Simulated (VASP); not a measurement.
The system is Fe.

```
Fe
1.0
    -1.38080    1.38080    1.38080
     1.38080   -1.38080    1.38080
     1.38080    1.38080   -1.38080
Fe
1
Direct
  0.00000 0.00000 0.00000
```

Base run:

- Program: VASP 6.6.1
- Functional: PBE
- Potentials or basis: VASP PAW PBE potentials, release 64 (Fe)
- Cutoff: 600 eV
- k mesh: 16 × 16 × 16
- Occupations: fermi-dirac, width 1 eV
- Spin: no spin polarisation

Its results: band gap on the k mesh zero (band 4 reaches 8.03 eV, above the bottom of band 5 at 5.96 eV); pressure 34.3 GPa.

**Question.** After a change of settings the same cell gave: band gap on the k mesh zero (band 4 reaches 7.72 eV, above the bottom of band 5 at 5.69 eV); pressure -1.5 GPa. Which change was it?
A. occupations from fermi-dirac, width 1 eV to fermi-dirac, width 0.2 eV
B. cutoff from 600 eV to 520 eV; occupations from fermi-dirac, width 1 eV to methfessel-paxton, width 0.3 eV
C. k mesh from 16 × 16 × 16 to 3 × 3 × 3; occupations from fermi-dirac, width 1 eV to fermi-dirac, width 0.1 eV
D. k mesh from 16 × 16 × 16 to 4 × 4 × 4; occupations from fermi-dirac, width 1 eV to fermi-dirac, width 0.1 eV

**Answer.** B.

Caveats: the run has no spin polarisation.

Timing: 14 timed runs behind this (PBE single point) took 2.3 to 25 s of wall time each (median 7.8 s), on one MPI rank of Intel Xeon 8259CL or Intel Xeon Platinum 8488C (Sapphire Rapids). Launch command: `mpirun -np 1 vasp_std > vasp.out`. The hosts were shared with other jobs.
